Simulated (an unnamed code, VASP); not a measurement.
# Two plane-wave programs on Si

The input INCAR:

```
SYSTEM = Si
ALGO = Normal ; EDIFF = 1E-6
ENCUT = 520 ; ISIF = 2
ISMEAR = 0 ; LASPH = .True.
LCHARG = .False. ; LREAL = .False.
LWAVE = .False. ; NBANDS = 16
NELM = 80 ; PREC = Accurate
SIGMA = 0.05
```

Contents of KPOINTS:

```
k-points
0
Gamma
  10 10 6
  0 0 0
```

The input POSCAR:

```
Si
1.0
    0.0000000000     -2.7007989451     -2.7007989451
    0.0000000000      2.7007989451     -2.7007989451
    5.4015978902      0.0000000000      0.0000000000
Si
4
Direct
    0.5249452768      0.4784134782      0.0000000000
   -0.0249452768      0.0215865218      0.5000000000
    0.0249452768      0.5215865218      0.2500000000
    0.4750547232     -0.0215865218      0.7500000000
```

Input for the unnamed code:

```yaml
crystal:
  lattice:
    - [0.0, -2.7007989451, -2.7007989451]
    - [0.0, 2.7007989451, -2.7007989451]
    - [5.4015978902, 0.0, 0.0]
  atoms:
    - { symbol: Si, position: [0.5249452768, 0.4784134782, 0.0] }
    - { symbol: Si, position: [-0.0249452768, 0.0215865218, 0.5] }
    - { symbol: Si, position: [0.0249452768, 0.5215865218, 0.25] }
    - { symbol: Si, position: [0.4750547232, -0.0215865218, 0.75] }
basis:
  ecutwfc: 420
kpoints:
  mp_grid: { grid: [10, 10, 6] }
hamiltonian:
  xc: lda
  pseudopotentials: { kind: paw, paw: { folder: soft_1 } }
scf:
  occupations: { method: gaussian, width: 0.05 }
output:
  forces: true
  stress: true
  eigenvalues: true
```

Change from the starting cell: mode 4 frozen in at -0.126 Å and mode 9 at +0.000 Å (largest displacements).

Alike in both runs: task single point; functional LDA; k mesh 10 × 10 × 6; occupations gaussian, width 0.05 eV; no spin polarisation.

```csv
,VASP,unnamed code
version,VASP 6.6.1,unnamed code
potentials or method,"VASP PAW LDA potentials, release 64 (Si), cutoff 520 eV","scalar-relativistic, plane waves, PAW"
valence electrons in the cell,16,16
```

VASP gave:

| Item | Value |
| --- | --- |
| gap on the k mesh at the Fermi level (eV) | 0.37 |
| least direct gap on the mesh (eV) | 0.70 |
| pressure (GPa) | -0.6 |
| traceless stress, the component that is largest in VASP (GPa) | -0.06 |
| rms of the force components (eV/Å) | 0.146 |

Estimate the unnamed code's values.

gap on the k mesh at the Fermi level (eV): 0.37; least direct gap on the mesh (eV): 0.70; pressure (GPa): -0.6; traceless stress, the component that is largest in VASP (GPa): -0.05; rms of the force components (eV/Å): 0.146.

LDA's correlation is that of Perdew and Zunger in VASP and of Perdew and Wang (1992) in the unnamed code. Atom by atom the forces differ by 0.000 eV/Å (rms over components).

Cost of the runs:

- unnamed code: 27 s of wall time on 1 thread of an Arm Neoverse N1, started by `dft run input.yaml --threads 1 --pin off --max-ram 2048MiB --backend cpu --events-out ev --progress --plain --runs-dir out`.

Each time is that of a single run on a shared host, so it is rough. A run may also have computed things that aren't shown. The unnamed code was a development build.
